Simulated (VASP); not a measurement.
The system is TiCo2.

```
Ti Co
1.0
     3.93493    0.00000    0.00000
    -1.96746    3.40775    0.00000
     0.00000    0.00000    2.80152
Ti Co
1 2
Direct
  0.00000 0.00000 0.00000
  0.33333 0.66667 0.50000
  0.66667 0.33333 0.50000
```

Base run:

| Property | Result |
| --- | --- |
| Program | VASP 6.6.1 |
| Functional | PBE |
| Potentials or basis | VASP PAW PBE potentials, release 64 (Ti_sv, Co_sv) |
| Cutoff | 600 eV |
| k mesh | 12 × 12 × 16 |
| Occupations | gaussian, width 0.1 eV |
| Spin | no spin polarisation |

Its results: band gap on the k mesh zero (band 23 reaches 11.26 eV, above the bottom of band 24 at 10.54 eV); pressure -2.2 GPa.

Question: The run is repeated on the same cell with these changes: potentials or basis from VASP PAW PBE potentials, release 64 (Ti_sv, Co_sv) to VASP PAW PBE potentials, release 64 (Ti_sv, Co); cutoff from 600 eV to 520 eV; further incar settings from ALGO = Normal; EDIFF = 1e-06; NBANDS = 30 to ALGO = Fast; EDIFF = 1e-06; NBANDS = 22; valence electrons from 46 to 30. What comes out?

Answer: Band gap on the k mesh zero (band 15 reaches 10.24 eV, above the bottom of band 16 at 9.52 eV); pressure -0.6 GPa.

Run times: of two timed runs behind this (PBE single point; inputs of 3 atoms), the shorter took 2.2 min of wall time and the longer 5.1 min, on one MPI rank of Intel Xeon 6975P-C (Granite Rapids) or Intel Xeon Platinum 8259CL (Skylake/Cascade Lake). Launch command: `mpirun -np 1 vasp_std > vasp.out`. The hosts were shared, so the times are rough.
